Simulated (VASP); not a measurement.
# TiTe2 in VASP: settings compared, part 2 of 2

VASP 6.6.1. Earlier steps stand in the parts before.

## 3. Single point, PBE0

POSCAR

```
TiTe2
1.0
    3.7673810846      0.0000000000      0.0000000000
   -1.8836905423      3.2626477250      0.0000000000
    0.0000000000      0.0000000000     31.5739865632
Ti Te
1 2
Direct
    0.3333333333      0.6666666667      0.2850447783
    0.6666666667      0.3333333333      0.3408505278
    0.6666666667      0.3333333333      0.2292390288
```

INCAR.step1

```
PREC = Accurate
ENCUT = 520
EDIFF = 1E-5
ISMEAR = 0
SIGMA = 0.01
LREAL = F
LASPH = T
NELM = 60
ALGO = Normal
ISIF = 2
LWAVE = T
LCHARG = F
LDIPOL = T
IDIPOL = 3
DIPOL = 0.5 0.5 0.285
NBANDS = 19
GGA = PE
```

INCAR.step2

```
PREC = Accurate
ENCUT = 520
EDIFF = 1E-6
ISMEAR = 0
SIGMA = 0.01
LREAL = F
LASPH = T
NELM = 60
ALGO = Normal
ISIF = 2
LWAVE = F
LCHARG = F
LDIPOL = T
IDIPOL = 3
DIPOL = 0.5 0.5 0.285
GGA = PE
LHFCALC = T
AEXX = 0.25
PRECFOCK = Normal
NBANDS = 19
ISTART = 1
```

KPOINTS

```
Automatic mesh
0
Gamma
  6 6 1
```

Potentials or basis: VASP PAW PBE potentials, release 64 (Ti_sv, Te).

Command:

```bash
$ cat potpaw_PBE.64/Ti_sv/POTCAR potpaw_PBE.64/Te/POTCAR > POTCAR
$ cp INCAR.step1 INCAR
$ mpirun -np 1 vasp_std > vasp.out
$ cp INCAR.step2 INCAR
$ mpirun -np 1 vasp_std > vasp.out
```

OUTCAR:

```text
PREC = Accurate
   ENCUT = 520
   EDIFF = 1E-6
   ISMEAR = 0
   LREAL = F
   LASPH = T
   NELM = 60
   ISIF = 2
   GGA = PE
   LHFCALC = T
   AEXX = 0.25
   PRECFOCK = Normal
   ISTART = 1

 ion  position               nearest neighbor table
   1  0.333  0.667  0.285-   3 2.80   2 2.80   3 2.80   2 2.80   3 2.80   2 2.80
   2  0.667  0.333  0.341-   1 2.80   1 2.80   1 2.80   3 3.52
   3  0.667  0.333  0.229-   1 2.80   1 2.80   1 2.80   2 3.52

  LATTYP: Found a hexagonal cell.
 ALAT       =     3.7673810846
 C/A-ratio  =     8.3808847192

  Lattice vectors:

 A1 = (   3.7673810846,   0.0000000000,   0.0000000000)
 A2 = (  -1.8836905423,   3.2626477250,   0.0000000000)
 A3 = (   0.0000000000,   0.0000000000,  31.5739865632)

Analysis of symmetry for initial positions (statically):
=====================================================================
 Subroutine PRICEL returns:
 Original cell was already a primitive cell.

 Routine SETGRP: Setting up the symmetry group for a
 hexagonal supercell.

 Subroutine GETGRP returns: Found 12 space group operations
 (whereof  6 operations were pure point group operations)
 out of a pool of 24 trial point group operations.

The static configuration has the point symmetry C_3v.
 The point group associated with its full space group is D_3h.

Analysis of symmetry for dynamics (positions and initial velocities):
=====================================================================
 Subroutine PRICEL returns:
 Original cell was already a primitive cell.

 Routine SETGRP: Setting up the symmetry group for a
 hexagonal supercell.

 Subroutine GETGRP returns: Found 12 space group operations
 (whereof  6 operations were pure point group operations)
 out of a pool of 24 trial point group operations.

[... 114 lines left out ...]
   NKREDX  =     1    reduce k-point grid by
   NKREDY  =     1    reduce k-point grid by
   NKREDZ  =     1    reduce k-point grid by
   AEXX    =    0.2500 exact exchange contribution
   HFSCREEN=    0.0000 screening length (either q_TF or 0.3 A-1)
   HFSCREENC=   0.0000 screening length for correlation (either q_TF or 0.3 A-1)
   ENCUTFOCK=  -1.0 apply spherical cutoff to Coloumb kernel
   IVDW    =     0    specifies the selected vdW correction
   LEPSILON=     F    determine dielectric tensor
   LRPA    =     F    only Hartree local field effects (RPA)
 non-spin polarized calculation
 Gauss-broadening in eV      SIGMA  =   0.01
  energy-cutoff  :      520.00
  volume of cell :      388.10
 maximum number of plane-waves:     10495
 NGX is ok and might be reduce to    28
  NGX = 24; NGY = 24; NGZ =192

 dipolmoment           0.000000      0.000000     -0.000000 electrons x Angstroem

 number of electron      24.0000001 magnetization

 dipolmoment           0.000000      0.000000      0.000009 electrons x Angstroem

 Free energy of the ion-electron system (eV)
  ---------------------------------------------------
  ext. energy  EPLUGINS =         0.00000000
  ---------------------------------------------------
  free energy    TOTEN  =       -21.67397857 eV

  energy without entropy =      -21.67397857  energy(sigma->0) =      -21.67397857

 E-fermi :  -3.7760     XC(G=0):  -1.8793

 val. band max:       -3.8559603166   @ k =   0.0000   0.0000   0.0000
 cond. band min:      -2.0908473470   @ k =   0.5000  -0.0000   0.0000
 fundamental gap:      1.7651129697
 Fermi energy:        -3.7759609580

 k-point     1 :       0.0000    0.0000    0.0000
  band No.  band energies     occupation
      1     -65.6350      2.00000
      2     -40.2785      2.00000
      3     -40.2785      2.00000
      4     -40.1048      2.00000
      5     -16.5607      2.00000
      6     -15.4841      2.00000
[... 131 lines left out ...]
      6     -14.1316      2.00000
[... 11 lines left out ...]
     18       2.4675      0.00000
     19       3.1912      0.00000

------------------------ aborting loop because EDIFF is reached ----------------------------------------

 vacuum level on the upper side and lower side of the slab       (xc-potential included)        -0.006        -0.006

  FORCE on cell =-STRESS in cart. coord.  units (eV):
  Direction    XX          YY          ZZ          XY          YZ          ZX
  --------------------------------------------------------------------------------------
  -------------------------------------------------------------------------------------
  Total       -0.5844059     -0.5844059     -0.9947094      0.0000000      0.0000000      0.0000000
  in kB       -2.4126040     -2.4126040     -4.1064603      0.0000000      0.0000000      0.0000000
  external PRESSURE =      -2.9772228 kB  Pullay stress =       0.0000000 kB

 VOLUME and BASIS-vectors are now :
 -----------------------------------------------------------------------------
  energy-cutoff  :      520.00
  volume of cell :      388.10
      direct lattice vectors                 reciprocal lattice vectors
     3.767381085  0.000000000  0.000000000     0.265436381  0.153249766  0.000000000
    -1.883690542  3.262647725  0.000000000     0.000000000  0.306499532  0.000000000
     0.000000000  0.000000000 31.573986563     0.000000000  0.000000000  0.031671642

 POSITION                                       TOTAL-FORCE (eV/Angst)
 -----------------------------------------------------------------------------------
     -0.00000      2.17510      9.00000         0.000000     -0.000000      0.000000
      1.88369      1.08755     10.76201        -0.000000      0.000000     -0.269024
      1.88369      1.08755      7.23799         0.000000      0.000000      0.269024
 -----------------------------------------------------------------------------------
    total drift:                                0.000002     -0.000001      0.000017

  FREE ENERGIE OF THE ION-ELECTRON SYSTEM (eV)
  ---------------------------------------------------
  free  energy   TOTEN  =       -21.6739785746 eV

  energy  without entropy=      -21.6739785746  energy(sigma->0) =      -21.67397857

 vacuum level on the upper side and lower side of the slab         2.438         2.438
```

Wall time 1.8 h (1 thread of Oxide Virtual Turin-like, shared host); peak memory 0.55 GiB.

What came out:

```
Free energy            : -21.6740 eV
Largest force          : 0.269 eV/Å
Band gap on the k mesh : 1.77 eV (least direct gap 2.07 eV)
```

Forces in eV/Å, atoms in the order of the input:
```
Ti   0.000  0.000  0.000
Te   0.000  0.000 -0.269
Te   0.000  0.000  0.269
```

Caveat: the PAW data sets were made with another functional, which shifts forces and pressure a little; spin-orbit coupling is left out, which moves the levels of the heavy elements.

## 4. Relaxation of cell and atoms, r2SCAN

This run uses another cell than the first one.

POSCAR

```
TiTe2
1.0
    3.7605737696      0.0000000000      0.0000000000
   -1.8802868848      3.2567524173      0.0000000000
    0.0000000000      0.0000000000     31.5739865632
Ti Te
1 2
Direct
    0.3333333333      0.6666666667      0.2850447783
    0.6666666667      0.3333333333      0.3414181212
    0.6666666667      0.3333333333      0.2286714354
```

INCAR.step1

```
SYSTEM = TiTe2
ALGO = Normal ; DIPOL = 0.5 0.5 0.285
EDIFF = 1E-4 ; ENCUT = 600
GGA = PE ; IDIPOL = 3
ISMEAR = -1 ; LASPH = .True.
LCHARG = .False. ; LDIPOL = .True.
LREAL = .False. ; LWAVE = .True.
NELM = 60 ; PREC = Accurate
SIGMA = 0.02
```

INCAR.step2

```
SYSTEM = TiTe2
ALGO = Normal ; DIPOL = 0.5 0.5 0.285
EDIFF = 1E-6 ; EDIFFG = -0.005
ENCUT = 600 ; IBRION = 2
IDIPOL = 3 ; ISIF = 3
ISMEAR = -1 ; ISTART = 1
LASPH = .True. ; LCHARG = .False.
LDIPOL = .True. ; LMIXTAU = .True.
LREAL = .False. ; LWAVE = .False.
METAGGA = R2SCAN ; NELM = 60
NSW = 80 ; PREC = Accurate
SIGMA = 0.02
```

KPOINTS

```
k-points
0
Gamma
  12 12 1
  0 0 0
```

Potentials or basis: VASP PAW PBE potentials, release 64 (Ti_sv, Te).

Command:

```bash
$ cat potpaw_PBE.64/Ti_sv/POTCAR potpaw_PBE.64/Te/POTCAR > POTCAR
$ cp INCAR.step1 INCAR
$ mpirun -np 1 vasp_std > vasp.out
$ cp INCAR.step2 INCAR
$ mpirun -np 1 vasp_std > vasp.out
```

OUTCAR:

```text
SYSTEM = TiTe2
   EDIFF = 1E-6
   EDIFFG = -0.005
   ENCUT = 600
   IBRION = 2
   ISIF = 3
   ISMEAR = -1
   ISTART = 1
   LASPH = .True.
   LREAL = .False.
   METAGGA = R2SCAN
   NELM = 60
   NSW = 80
   PREC = Accurate

 ion  position               nearest neighbor table
   1  0.333  0.667  0.285-   3 2.81   2 2.81   3 2.81   2 2.81   3 2.81   2 2.81
   2  0.667  0.333  0.341-   1 2.81   1 2.81   1 2.81   3 3.56
   3  0.667  0.333  0.229-   1 2.81   1 2.81   1 2.81   2 3.56

  LATTYP: Found a hexagonal cell.
 ALAT       =     3.7605737696
 C/A-ratio  =     8.3960556281

  Lattice vectors:

 A1 = (   3.7605737696,   0.0000000000,   0.0000000000)
 A2 = (  -1.8802868848,   3.2567524173,   0.0000000000)
 A3 = (   0.0000000000,   0.0000000000,  31.5739865632)

Analysis of symmetry for initial positions (statically):
=====================================================================
 Subroutine PRICEL returns:
 Original cell was already a primitive cell.

 Routine SETGRP: Setting up the symmetry group for a
 hexagonal supercell.

 Subroutine GETGRP returns: Found 12 space group operations
 (whereof  6 operations were pure point group operations)
 out of a pool of 24 trial point group operations.

The static configuration has the point symmetry C_3v.
 The point group associated with its full space group is D_3h.

Analysis of symmetry for dynamics (positions and initial velocities):
=====================================================================
 Subroutine PRICEL returns:
 Original cell was already a primitive cell.

 Routine SETGRP: Setting up the symmetry group for a
 hexagonal supercell.

 Subroutine GETGRP returns: Found 12 space group operations
 (whereof  6 operations were pure point group operations)
 out of a pool of 24 trial point group operations.

The dynamic configuration has the point symmetry C_3v.
 The point group associated with its full space group is D_3h.

 Subroutine INISYM returns: Found 12 space group operations
 (whereof  6 operations are pure point group operations),
 and found     1 'primitive' translations

----------------------------------------------------------------------------------------

                                     Primitive cell

  volume of cell :     386.6948

  direct lattice vectors                    reciprocal lattice vectors
     3.760573770  0.000000000  0.000000000     0.265916868  0.153527176  0.000000000
    -1.880286885  3.256752417  0.000000000     0.000000000  0.307054351  0.000000000
     0.000000000  0.000000000 31.573986563     0.000000000  0.000000000  0.031671642

  length of vectors
     3.760573770  3.760573770 31.573986563     0.307054351  0.307054351  0.031671642

  position of ions in fractional coordinates (direct lattice)
     0.333333333  0.666666667  0.285044778
     0.666666667  0.333333333  0.341418121
     0.666666667  0.333333333  0.228671435

  ion indices of the primitive-cell ions
   primitive index   ion index
                 1           1
                 2           2
                 3           3

----------------------------------------------------------------------------------------

 KPOINTS: k-points

Automatic generation of k-mesh.
 Grid dimensions read from file:
 generate k-points for:   12   12    1
[... 42 lines left out ...]
   total plane-waves  NPLWV = 226800
   dimension x,y,z NGX =    30 NGY =   30 NGZ =  252
   dimension x,y,z NGXF=    60 NGYF=   60 NGZF=  504
   ions per type =               1   2
   NGX,Y,Z   is equivalent  to a cutoff of  13.26, 13.26, 13.27 a.u.
   NGXF,Y,Z  is equivalent  to a cutoff of  26.52, 26.52, 26.54 a.u.
 SYSTEM =  TiTe2
   PREC   = accura    normal or accurate (medium, high low for compatibility)
   ISTART =      1    job   : 0-new  1-cont  2-samecut
   ICHARG =      0    charge: 1-file 2-atom 10-const
   ISPIN  =      1    spin polarized calculation?
   LNONCOLLINEAR =      F non collinear calculations
   LSORBIT =      F    spin-orbit coupling
   LASPH  =      T    aspherical Exc in radial PAW
   ENCUT  =  600.0 eV  44.10 Ry    6.64 a.u.   7.51  7.51 63.06*2*pi/ulx,y,z
   NELM   =     60;   NELMIN=  2; NELMDL=  0     # of ELM steps
   EDIFF  = 0.1E-05   stopping-criterion for ELM
   LREAL  =      F    real-space projection
   EDIFFG = -.5E-02   stopping-criterion for IOM
   NSW    =     80    number of steps for IOM
   IBRION =      2    ionic relax: 0-MD 1-quasi-New 2-CG
   NFREE  =      1    steps in history (QN), initial steepest desc. (CG)
   ISIF   =      3    stress and relaxation
   ISYM   =      2    0-nonsym 1-usesym 2-fastsym
   POTIM  = 0.5000    time-step for ionic-motion
   TEBEG  =    0.0;   TEEND  =   0.0 temperature during run
   PSTRESS=    0.0 pullay stress
   NELECT =      24.0000    total number of electrons
   NUPDOWN=      -1.0000    fix difference up-down
   EMIN   =  10.00;   EMAX   =-10.00  energy-range for DOS
   EFERMI =   0.00;   METHOD = LEGACY
   ISMEAR =    -1;   SIGMA  =   0.02  broadening in eV -4-tet -1-fermi 0-gaus
   EFERMI_NEDOS =   21; number of points for ismear=-14 and -15
   IALGO  =     38    algorithm
   IMIX   =      4    mixing-type and parameters
     AMIX     =   0.40;   BMIX     =  1.00
     AMIX_MAG =   1.60;   BMIX_MAG =  1.00
  volume/ion in A,a.u.               =     128.90       869.85
  Fermi-wavevector in a.u.,A,eV,Ry     =   0.648170  1.224864  5.716145  0.420125
  Thomas-Fermi vector in A             =   1.716716
   LORBIT       =      0    0 simple, 1 ext, 2 COOP (PROOUT), +10 PAW based schemes
   METAGGA = R2SCAN    functional components
   LHFCALC =     F    Hartree Fock is set to
   AEXX    =    0.0000 exact exchange contribution
   IVDW    =     0    specifies the selected vdW correction
   LEPSILON=     F    determine dielectric tensor
   LRPA    =     F    only Hartree local field effects (RPA)
 conjugate gradient relaxation of ions
 non-spin polarized calculation
  energy-cutoff  :      600.00
  volume of cell :      386.69
 maximum number of plane-waves:     12993
   NGX = 15   NGY = 15   NGZ =127

 dipolmoment           0.000000      0.000000      0.000001 electrons x Angstroem

--------------------------------------- Ionic step        1  -------------------------------------------

 number of electron      24.0000003 magnetization

 Free energy of the ion-electron system (eV)
  ---------------------------------------------------
  ext. energy  EPLUGINS =         0.00000000
  ---------------------------------------------------
  free energy    TOTEN  =       -65.89970887 eV

  energy without entropy =      -65.89970879  energy(sigma->0) =      -65.89970883

------------------------ aborting loop because EDIFF is reached ----------------------------------------

  FORCE on cell =-STRESS in cart. coord.  units (eV):
  Direction    XX          YY          ZZ          XY          YZ          ZX
  --------------------------------------------------------------------------------------
  -------------------------------------------------------------------------------------
  Total       -0.0060041     -0.0060041     -0.5401885      0.0000000     -0.0000000      0.0000000
  in kB       -0.0248764     -0.0248764     -2.2381420      0.0000000     -0.0000000      0.0000000
  external PRESSURE =      -0.7626316 kB  Pullay stress =       0.0000000 kB
[... 139 lines left out ...]
 number of electron      24.0000003 magnetization

 dipolmoment           0.000000      0.000000     -0.000000 electrons x Angstroem

 Free energy of the ion-electron system (eV)
  ---------------------------------------------------
  ext. energy  EPLUGINS =         0.00000000
  ---------------------------------------------------
  free energy    TOTEN  =       -65.90212905 eV

  energy without entropy =      -65.90212902  energy(sigma->0) =      -65.90212904

 E-fermi :  -2.9643     XC(G=0):  -2.4410

 val. band max:       -3.2313357682   @ k =   0.0000   0.0000   0.0000
 cond. band min:      -2.6709704554   @ k =   0.4167  -0.0000   0.0000
 fundamental gap:      0.5603653129
 Fermi energy:        -2.9642580632

 k-point     1 :       0.0000    0.0000    0.0000
  band No.  band energies     occupation
      1     -62.5897      2.00000
      2     -37.8432      2.00000
      3     -37.8432      2.00000
      4     -37.6786      2.00000
      5     -15.2169      2.00000
      6     -14.2223      2.00000
[... 340 lines left out ...]
      5     -13.5703      2.00000
      6     -12.9375      2.00000
[... 8 lines left out ...]
     15      -0.6192      0.00000
     16      -0.6146      0.00000

------------------------ aborting loop because EDIFF is reached ----------------------------------------

 vacuum level on the upper side and lower side of the slab       (xc-potential included)        -0.007        -0.008

  FORCE on cell =-STRESS in cart. coord.  units (eV):
  Direction    XX          YY          ZZ          XY          YZ          ZX
  --------------------------------------------------------------------------------------
  -------------------------------------------------------------------------------------
  Total       -0.0009053     -0.0009053     -0.0056265      0.0000000     -0.0000000      0.0000000
  in kB       -0.0037574     -0.0037574     -0.0233519      0.0000000     -0.0000000      0.0000000
  external PRESSURE =      -0.0102889 kB  Pullay stress =       0.0000000 kB
[... 18 lines left out ...]
  FREE ENERGIE OF THE ION-ELECTRON SYSTEM (eV)
  ---------------------------------------------------
  free  energy   TOTEN  =       -65.9021290512 eV

  energy  without entropy=      -65.9021290212  energy(sigma->0) =      -65.90212904

 reached required accuracy - stopping structural energy minimisation

 vacuum level on the upper side and lower side of the slab         2.468         2.468
```

Wall time 84 min (1 thread of Oxide Virtual Turin-like, shared host); peak memory 0.73 GiB.

Results:

```
Free energy                           : -65.9021 eV
Relaxed cell                          : a = 3.769 Å, b = 3.769 Å, c = 31.374 Å, α = 90.00°, β = 90.00°, γ = 120.00°
Space group after relaxing (to 0.1 Å) : P-6m2 (No. 187)
Energy gained by relaxing             : 0.8 meV/atom
Ionic steps                           : 5
Largest force after relaxing          : 0.004 eV/Å
Band gap on the k mesh                : 0.56 eV (least direct gap 0.94 eV)
```

Forces on the atoms (eV/Å):
```
Ti   0.000  0.000  0.000
Te   0.000  0.000  0.004
Te   0.000  0.000 -0.004
```

Step by step:
```tsv
step	energy change (eV)	largest force (eV/Å)	pressure (GPa)	volume (Å³)
1	0.0000	0.1464	-0.08	386.69
2	-0.0012	0.1024	0.12	383.26
3	-0.0020	0.0034	0.04	384.60
4	-0.0024	0.0034	0.00	385.91
5	-0.0024	0.0035	0.00	386.03
```

Final structure:
```
CELL_PARAMETERS angstrom
3.76928 0.00000 0.00000
-1.88464 3.26429 0.00000
0.00000 0.00000 31.37441
ATOMIC_POSITIONS crystal
Ti 0.33333 0.66667 0.28504
Te 0.66667 0.33333 0.34126
Te 0.66667 0.33333 0.22883
```

Levels at points of the mesh, in eV from the valence-band top:
| k point | band 8 | band 9 | band 10 | band 11 | band 12 | band 13 | band 14 | band 15 | band 16 |
| --- | --- | --- | --- | --- | --- | --- | --- | --- | --- |
| (0.00, 0.00, 0.00) | -0.76 | -0.70 | -0.70 | 0.00 | 0.00 | 1.39 | 3.02 | 3.02 | 3.25 |
| (0.50, 0.00, 0.00) | -3.48 | -2.55 | -1.27 | -0.52 | -0.38 | 0.57 | 1.94 | 2.35 | 3.42 |

Caveat: semilocal functionals underestimate gaps, and a narrow one can read as zero; the PAW data sets were made with another functional, which shifts forces and pressure a little; spin-orbit coupling is left out, which moves the levels of the heavy elements.

## 5. Overview

| task | level | spin | cell | k mesh | cutoff (eV) | smearing | grid for exact exchange (PRECFOCK) | share of exact exchange | gap on the mesh (eV) | largest force (eV/Å) |
| --- | --- | --- | --- | --- | --- | --- | --- | --- | --- | --- |
| single point | PBE | non-collinear, zero start, SOC | a = 3.767, b = 3.767, c = 31.574 Å, angles 90.0, 90.0, 120.0°, 3 atoms, atomic positions A | 12 × 12 × 1 | 520 | fermi-dirac 0.02 eV | - | - | - | 0.22 |
| single point | PBE0 | off | a = 3.767, b = 3.767, c = 31.574 Å, angles 90.0, 90.0, 120.0°, 3 atoms, atomic positions A | 6 × 6 × 1 | 520 | gaussian 0.01 eV | Normal | 0.25 | 1.77 | 0.27 |
| relaxation of cell and atoms | r2SCAN | off | relaxed from a = 3.761, b = 3.761, c = 31.574 Å, angles 90.0, 90.0, 120.0°, 3 atoms, atomic positions B | 12 × 12 × 1 | 600 | fermi-dirac 0.02 eV | - | - | 0.56 | - |

Alike in all rows: potentials or basis VASP PAW PBE potentials, release 64 (Ti_sv, Te).

Caveats: the PAW data sets were made with another functional, which shifts forces and pressure a little (at least some runs); spin-orbit coupling is left out, which moves the levels of the heavy elements (at least some runs); semilocal functionals underestimate gaps, and a narrow one can read as zero (at least some runs).

Total energies depend on the potentials used, so only differences within one code and one set of settings carry meaning.
